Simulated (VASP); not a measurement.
# NbAl4Ga2 (P-62m) in VASP: relaxation of cell and atoms with PBE

Aim: the relaxation of cell and atoms of NbAl4Ga2 with PBE.

Everything below comes from runs of VASP 6.6.1. Logs are shortened: lines on timing, memory, paths and dates and some standing lists are left out, and cuts for length are marked.

### Step 1. The cell of the first run

Symmetry: P-62m, No. 189, hexagonal system. The conventional cell has a = 4.986 Å, b = 4.986 Å, c = 5.320 Å, α = 90.00°, β = 90.00°, γ = 120.00°. Al (site symmetry m2m) has 1 Al at 1.58 Å and 2 Ga at 1.71 Å within 2.1 Å. Al (site symmetry -62m) has 3 Al at 1.58 Å within 2.1 Å. Within 3.5 Å of Nb (site symmetry -62m) lie 8 Al at 2.66 to 3.09 Å. Ga (site symmetry -6) has 3 Al at 1.71 Å within 2.3 Å.

The cell was generated, and may not be a known phase.

### Step 2. Relaxation of cell and atoms, PBE

INCAR

```
PREC = Accurate
ENCUT = 500
EDIFF = 1E-7
ISMEAR = 0
SIGMA = 0.2
LREAL = False
LASPH = True
NELM = 120
ALGO = Normal
ISIF = 3
LWAVE = False
LCHARG = False
GGA = PE
IBRION = 2
NSW = 36
EDIFFG = -0.08
GGA_COMPAT = False
NELMIN = 4
```

KPOINTS

```
Automatic mesh
0
Gamma
  4 4 3
```

POSCAR

```
NbAl4Ga2
1.0
    4.9859926600      0.0000000000      0.0000000000
   -2.4929963300      4.3179963000      0.0000000000
    0.0000000000      0.0000000000      5.3196833500
Al Nb Ga
4 1 2
Direct
    0.6835153200      0.0000000000      0.0000000000
    0.0000000000      0.6835153200      0.0000000000
    0.3164846800      0.3164846800      0.0000000000
    0.0000000000      0.0000000000      0.0000000000
    0.0000000000      0.0000000000      0.5000000000
    0.3333333300      0.6666666700      0.0000000000
    0.6666666700      0.3333333300      0.0000000000
```

Potentials or basis: VASP PAW PBE potentials, release 64 (Al, Nb_sv, Ga_d).

Started as:

```bash
$ cat potpaw_PBE.64/Al/POTCAR potpaw_PBE.64/Nb_sv/POTCAR potpaw_PBE.64/Ga_d/POTCAR > POTCAR
$ mpirun -np 1 vasp_std > vasp.out
```

OUTCAR:

```text
PREC = Accurate
   ENCUT = 500
   EDIFF = 1E-7
   ISMEAR = 0
   LREAL = False
   LASPH = True
   NELM = 120
   ISIF = 3
   GGA = PE
   IBRION = 2
   NSW = 36
   EDIFFG = -0.08
   NELMIN = 4

 ion  position               nearest neighbor table
   1  0.684  0.000  0.000-   4 1.58   7 1.71   6 1.71   2 2.73   3 2.73   2 2.95   3 2.95   3 2.95
                             2 2.95   5 3.09   5 3.09
   2  0.000  0.684  0.000-   4 1.58   6 1.71   7 1.71   3 2.73   1 2.73   1 2.95   3 2.95   3 2.95
                             1 2.95   5 3.09   5 3.09
   3  0.316  0.316  0.000-   4 1.58   6 1.71   7 1.71   2 2.73   1 2.73   1 2.95   2 2.95   2 2.95
                             1 2.95   5 3.09   5 3.09
   4  0.000  0.000  0.000-   2 1.58   3 1.58   1 1.58   5 2.66   5 2.66   7 2.88   6 2.88   6 2.88
                             7 2.88   7 2.88   6 2.88
   5  0.000  0.000  0.500-   4 2.66   4 2.66   2 3.09   2 3.09   3 3.09   3 3.09   1 3.09   1 3.09

   6  0.333  0.667  0.000-   2 1.71   1 1.71   3 1.71   7 2.88   4 2.88   7 2.88   4 2.88   4 2.88
                             7 2.88
   7  0.667  0.333  0.000-   1 1.71   2 1.71   3 1.71   6 2.88   4 2.88   6 2.88   4 2.88   4 2.88
                             6 2.88

 -----------------------------------------------------------------------------
|                                                                             |
|           W    W    AA    RRRRR   N    N  II  N    N   GGGG   !!!           |
|           W    W   A  A   R    R  NN   N  II  NN   N  G    G  !!!           |
|           W    W  A    A  R    R  N N  N  II  N N  N  G       !!!           |
|           W WW W  AAAAAA  RRRRR   N  N N  II  N  N N  G  GGG   !            |
|           WW  WW  A    A  R   R   N   NN  II  N   NN  G    G                |
|           W    W  A    A  R    R  N    N  II  N    N   GGGG   !!!           |
|                                                                             |
|     The distance between some ions is very small. Please check the          |
|     nearest-neighbor list in the OUTCAR file.                               |
|     I HOPE YOU KNOW WHAT YOU ARE DOING!                                     |
|                                                                             |
 -----------------------------------------------------------------------------

  LATTYP: Found a hexagonal cell.
 ALAT       =     4.9859926600
 C/A-ratio  =     1.0669256280

  Lattice vectors:

 A1 = (   4.9859926600,   0.0000000000,   0.0000000000)
 A2 = (  -2.4929963300,   4.3179963000,   0.0000000000)
 A3 = (   0.0000000000,   0.0000000000,   5.3196833500)

Analysis of symmetry for initial positions (statically):
=====================================================================
 Subroutine PRICEL returns:
 Original cell was already a primitive cell.

 Routine SETGRP: Setting up the symmetry group for a
 hexagonal supercell.

 Subroutine GETGRP returns: Found 12 space group operations
 (whereof 12 operations were pure point group operations)
 out of a pool of 24 trial point group operations.

The static configuration has the point symmetry D_3h.

Analysis of symmetry for dynamics (positions and initial velocities):
=====================================================================
 Subroutine PRICEL returns:
 Original cell was already a primitive cell.

 Routine SETGRP: Setting up the symmetry group for a
 hexagonal supercell.

 Subroutine GETGRP returns: Found 12 space group operations
 (whereof 12 operations were pure point group operations)
 out of a pool of 24 trial point group operations.

The dynamic configuration has the point symmetry D_3h.

 Subroutine INISYM returns: Found 12 space group operations
 (whereof 12 operations are pure point group operations),
 and found     1 'primitive' translations

----------------------------------------------------------------------------------------

                                     Primitive cell

  volume of cell :     114.5301

  direct lattice vectors                    reciprocal lattice vectors
     4.985992660  0.000000000  0.000000000     0.200561868  0.115794448  0.000000000
    -2.492996330  4.317996300  0.000000000     0.000000000  0.231588897  0.000000000
     0.000000000  0.000000000  5.319683350     0.000000000  0.000000000  0.187981114

  length of vectors
     4.985992660  4.985992654  5.319683350     0.231588897  0.231588897  0.187981114

  position of ions in fractional coordinates (direct lattice)
     0.683515320  0.000000000  0.000000000
     0.000000000  0.683515320  0.000000000
     0.316484680  0.316484680  0.000000000
     0.000000000  0.000000000  0.000000000
     0.000000000  0.000000000  0.500000000
     0.333333330  0.666666670  0.000000000
     0.666666670  0.333333330  0.000000000

  ion indices of the primitive-cell ions
   primitive index   ion index
                 1           1
                 2           2
                 3           3
                 4           4
                 5           5
                 6           6
                 7           7

----------------------------------------------------------------------------------------

 KPOINTS: Automatic mesh

Automatic generation of k-mesh.
 Grid dimensions read from file:
 generate k-points for:    4    4    3

 Generating k-lattice:

  Cartesian coordinates                     Fractional coordinates (reciprocal lattice)
     0.050140467  0.028948612  0.000000000     0.250000000  0.000000000  0.000000000
     0.000000000  0.057897224  0.000000000     0.000000000  0.250000000  0.000000000
     0.000000000  0.000000000  0.062660371     0.000000000  0.000000000  0.333333333

  Length of vectors
     0.057897224  0.057897224  0.062660371

  Shift w.r.t. Gamma in fractional coordinates (k-lattice)
     0.000000000  0.000000000  0.000000000

 Subroutine IBZKPT returns following result:
 ===========================================

 Found      8 irreducible k-points:

 Following reciprocal coordinates:
            Coordinates               Weight
  0.000000  0.000000  0.000000      1.000000
  0.250000 -0.000000  0.000000      6.000000
  0.500000 -0.000000  0.000000      3.000000
  0.250000  0.250000  0.000000      6.000000
  0.000000  0.000000  0.333333      2.000000
  0.250000 -0.000000  0.333333     12.000000
  0.500000 -0.000000  0.333333      6.000000
  0.250000  0.250000  0.333333     12.000000
   k-points           NKPTS =      8   k-points in BZ     NKDIM =      8   number of bands    NBANDS=     30
   number of dos      NEDOS =    301   number of ions     NIONS =      7
   total plane-waves  NPLWV =  51840
   dimension x,y,z NGX =    36 NGY =   36 NGZ =   40
   dimension x,y,z NGXF=    72 NGYF=   72 NGZF=   80
   ions per type =               4   1   2
   NGX,Y,Z   is equivalent  to a cutoff of  12.00, 12.00, 12.50 a.u.
   NGXF,Y,Z  is equivalent  to a cutoff of  24.01, 24.01, 25.00 a.u.
 SYSTEM =  unknown system
   PREC   = accura    normal or accurate (medium, high low for compatibility)
   ISTART =      0    job   : 0-new  1-cont  2-samecut
   ICHARG =      2    charge: 1-file 2-atom 10-const
   ISPIN  =      1    spin polarized calculation?
   LNONCOLLINEAR =      F non collinear calculations
   LSORBIT =      F    spin-orbit coupling
   LASPH  =      T    aspherical Exc in radial PAW
   ENCUT  =  500.0 eV  36.75 Ry    6.06 a.u.   9.09  9.09  9.70*2*pi/ulx,y,z
   NELM   =    120;   NELMIN=  4; NELMDL= -5     # of ELM steps
   EDIFF  = 0.1E-06   stopping-criterion for ELM
   LREAL  =      F    real-space projection
   EDIFFG = -.8E-01   stopping-criterion for IOM
   NSW    =     36    number of steps for IOM
   IBRION =      2    ionic relax: 0-MD 1-quasi-New 2-CG
   NFREE  =      1    steps in history (QN), initial steepest desc. (CG)
   ISIF   =      3    stress and relaxation
   ISYM   =      2    0-nonsym 1-usesym 2-fastsym
   POTIM  = 0.5000    time-step for ionic-motion
   TEBEG  =    0.0;   TEEND  =   0.0 temperature during run
   PSTRESS=    0.0 pullay stress
   NELECT =      51.0000    total number of electrons
   NUPDOWN=      -1.0000    fix difference up-down
   EMIN   =  10.00;   EMAX   =-10.00  energy-range for DOS
   EFERMI =   0.00;   METHOD = LEGACY
   ISMEAR =     0;   SIGMA  =   0.20  broadening in eV -4-tet -1-fermi 0-gaus
   EFERMI_NEDOS =   21; number of points for ismear=-14 and -15
   IALGO  =     38    algorithm
   IMIX   =      4    mixing-type and parameters
     AMIX     =   0.40;   BMIX     =  1.00
     AMIX_MAG =   1.60;   BMIX_MAG =  1.00
  volume/ion in A,a.u.               =      16.36       110.41
  Fermi-wavevector in a.u.,A,eV,Ry     =   1.250139  2.362420 21.263834  1.562848
  Thomas-Fermi vector in A             =   2.384147
   LORBIT       =      0    0 simple, 1 ext, 2 COOP (PROOUT), +10 PAW based schemes
   GGA     = PE    functional components
   LHFCALC =     F    Hartree Fock is set to
   AEXX    =    0.0000 exact exchange contribution
   IVDW    =     0    specifies the selected vdW correction
   LEPSILON=     F    determine dielectric tensor
   LRPA    =     F    only Hartree local field effects (RPA)
 conjugate gradient relaxation of ions
 non-spin polarized calculation
 Gauss-broadening in eV      SIGMA  =   0.20
  energy-cutoff  :      500.00
  volume of cell :      114.53
 maximum number of plane-waves:      2926
   NGX = 19   NGY = 19   NGZ = 19

--------------------------------------- Ionic step        1  -------------------------------------------

 number of electron      51.0000030 magnetization

 Free energy of the ion-electron system (eV)
  ---------------------------------------------------
  ext. energy  EPLUGINS =         0.00000000
  ---------------------------------------------------
  free energy    TOTEN  =        33.54228937 eV

  energy without entropy =       33.66952961  energy(sigma->0) =       33.60590949

 E-fermi :   7.9196     XC(G=0): -10.3077

 val. band max:        7.8975750609   @ k =   0.0000   0.0000   0.3333
 cond. band min:       7.9992132176   @ k =   0.2500   0.2500   0.3333
 fundamental gap:      0.1016381566
 Fermi energy:         7.9195556242

 k-point     1 :       0.0000    0.0000    0.0000
  band No.  band energies     occupation
      1     -47.6123      2.00000
      2     -23.7258      2.00000
      3     -23.7258      2.00000
      4     -23.5327      2.00000
      5     -10.9256      2.00000
      6     -10.9256      2.00000
[... 291 lines left out ...]
  energy  without entropy=       33.6695296143  energy(sigma->0) =       33.60590949

--------------------------------------- Ionic step        2  -------------------------------------------

 number of electron      50.9998644 magnetization

 E-fermi :  -0.7602     XC(G=0):  -5.3225

 val. band max:       -0.7647500876   @ k =   0.0000   0.0000   0.0000
 cond. band min:      -0.7354544245   @ k =   0.2500   0.2500   0.3333
 fundamental gap:      0.0292956632
 Fermi energy:        -0.7602009449

 k-point     1 :       0.0000    0.0000    0.0000
  band No.  band energies     occupation
      1     -60.1119      2.00000
      2     -35.0427      2.00000
      3     -32.7975      2.00000
      4     -32.7974      2.00000
      5     -20.9182      2.00000
      6     -20.8870      2.00000
[... 328 lines left out ...]
  FREE ENERGIE OF THE ION-ELECTRON SYSTEM (eV)
  ---------------------------------------------------
  free  energy   TOTEN  =       -18.4889983752 eV

  energy  without entropy=      -18.2775412413  energy(sigma->0) =      -18.38326981

[... ionic steps 4 to 10 ...]

--------------------------------------- Ionic step       11  -------------------------------------------

 number of electron      50.9999888 magnetization

------------------------ aborting loop because EDIFF is reached ----------------------------------------

  FORCE on cell =-STRESS in cart. coord.  units (eV):
  Direction    XX          YY          ZZ          XY          YZ          ZX
  --------------------------------------------------------------------------------------
  -------------------------------------------------------------------------------------
  Total       -0.4065546     -0.4065546      0.5367855     -0.0000000      0.0000000     -0.0000000
  in kB       -2.9023223     -2.9023223      3.8320186     -0.0000000      0.0000000     -0.0000000
  external PRESSURE =      -0.6575420 kB  Pullay stress =       0.0000000 kB
[... 67 lines left out ...]
  energy  without entropy=      -22.3687931588  energy(sigma->0) =      -22.44924089

--------------------------------------- Ionic step       13  -------------------------------------------

 number of electron      50.9999862 magnetization

 Free energy of the ion-electron system (eV)
  ---------------------------------------------------
  ext. energy  EPLUGINS =         0.00000000
  ---------------------------------------------------
  free energy    TOTEN  =       -22.53156610 eV

  energy without entropy =      -22.36967738  energy(sigma->0) =      -22.45062174

 E-fermi :   2.0285     XC(G=0):  -7.8302

 val. band max:        2.0171753399   @ k =   0.2500  -0.0000   0.3333
 cond. band min:       2.0387616425   @ k =   0.2500   0.2500   0.0000
 fundamental gap:      0.0215863026
 Fermi energy:         2.0285270365

 k-point     1 :       0.0000    0.0000    0.0000
  band No.  band energies     occupation
      1     -53.0333      2.00000
      2     -29.2694      2.00000
      3     -29.2694      2.00000
      4     -28.8720      2.00000
      5     -12.5958      2.00000
      6     -12.5878      2.00000
[... 287 lines left out ...]
  FREE ENERGIE OF THE ION-ELECTRON SYSTEM (eV)
  ---------------------------------------------------
  free  energy   TOTEN  =       -22.5315660958 eV

  energy  without entropy=      -22.3696773770  energy(sigma->0) =      -22.45062174

 reached required accuracy - stopping structural energy minimisation
```

It took 12 min on 1 thread of Intel Xeon 8481C, shared host; peak memory 0.24 GiB.

What came out:

| Property | Result |
| --- | --- |
| Free energy | -22.5316 eV |
| Relaxed volume | 32.00 Å³/atom |
| Relaxed cell | a = 7.362 Å, b = 7.362 Å, c = 4.773 Å, α = 90.00°, β = 90.00°, γ = 120.00° |
| Space group after relaxing (to 0.1 Å) | P-62m (No. 189) |
| Pressure after relaxing | 0.2 GPa |
| Largest force after relaxing | 0.040 eV/Å |
| Band gap on the k mesh | zero (an odd number of electrons rules out a gap without spin polarisation) |

Forces in eV/Å, atoms in the order of the input:
```
Al  -0.040  0.000  0.000
Al   0.020 -0.034  0.000
Al   0.020  0.034  0.000
Al   0.000  0.000  0.000
Nb   0.000  0.000  0.000
Ga   0.000  0.000  0.000
Ga   0.000  0.000  0.000
```

Stress tensor (GPa, compression positive):
```
 0.37  0.00  0.00
 0.00  0.37  0.00
 0.00  0.00 -0.16
```

Final structure:
```
Al Nb Ga
1.0
     7.36212    0.00000    0.00000
    -3.68106    6.37578    0.00000
     0.00000    0.00000    4.77285
Al Nb Ga
4 1 2
Direct
  0.66971 0.00000 0.00000
  0.00000 0.66971 0.00000
  0.33029 0.33029 0.00000
  0.00000 0.00000 0.00000
  0.00000 0.00000 0.50000
  0.33333 0.66667 0.00000
  0.66667 0.33333 0.00000
```

Levels at points of the mesh, in eV from the Fermi level:
| k point | band 22 | band 23 | band 24 | band 25 | band 26 | band 27 | band 28 | band 29 |
| --- | --- | --- | --- | --- | --- | --- | --- | --- |
| (0.00, 0.00, 0.00) | -0.49 | -0.49 | -0.27 | -0.10 | 0.37 | 0.37 | 1.33 | 1.33 |
| (0.50, 0.00, 0.00) | -0.66 | -0.61 | -0.51 | -0.24 | 0.23 | 0.36 | 0.56 | 0.87 |

Caveat: the k points lie up to 0.44 Å⁻¹ apart in the final cell, too coarse for converged energies and pressures of a metal; the volume moved by over 15 % at a fixed basis, so the end points are rough; the relaxation stopped at a loose force limit of 0.08 eV/Å, so its end isn't a converged minimum.

The gap in the log of VASP goes by the Fermi energy; the results here count the filled bands.